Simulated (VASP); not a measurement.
Al4GaRu2, 7 atoms in the cell. The structure is hexagonal, space group P6/mmm (No. 191). The conventional cell has a = 4.443 Å, b = 4.443 Å, c = 7.478 Å, α = 90.00°, β = 90.00°, γ = 120.00°. Within 3.4 Å of Al (site symmetry 3m) lie 4 Al at 2.56 to 3.02 Å and 3 Ru at 2.57 Å and 3 Ga at 3.40 Å. Ga (site symmetry 6/mmm) has 2 Ru at 2.41 Å within 3.2 Å. Ru (site symmetry 6mm) has 1 Ga at 2.41 Å and 6 Al at 2.57 Å and 1 Ru at 2.66 Å within 3.2 Å. The cell was generated, and may not be a known phase.

```yaml
Program: VASP 6.6.1
Task: single point
Functional: PBE
Potentials_or_basis: VASP PAW PBE potentials, release 64 (Al, Ga_d, Ru_pv)
Cutoff: 500 eV
k_mesh: 4 × 4 × 3
Occupations: gaussian, width 0.2 eV
Spin: no spin polarisation
Dipole_correction: no
Further_INCAR_settings: ALGO = Normal; EDIFF = 1e-06; NBANDS = 36
```

Potentials or basis: VASP PAW PBE potentials, release 64 (Al, Ga_d, Ru_pv).

Launch:

```sh
$ cat potpaw_PBE.64/Al/POTCAR potpaw_PBE.64/Ga_d/POTCAR potpaw_PBE.64/Ru_pv/POTCAR > POTCAR
$ mpirun -np 1 vasp_std > vasp.out
```

Hardware: 1 thread of Intel Xeon 8481C (shared host).

**Question.** Estimate the wall time of this run.

**Answer.** Wall time 38 s on 1 thread of Intel Xeon 8481C (shared host), peak memory 0.23 GiB. Counts: scf iterations 14, k points 8.
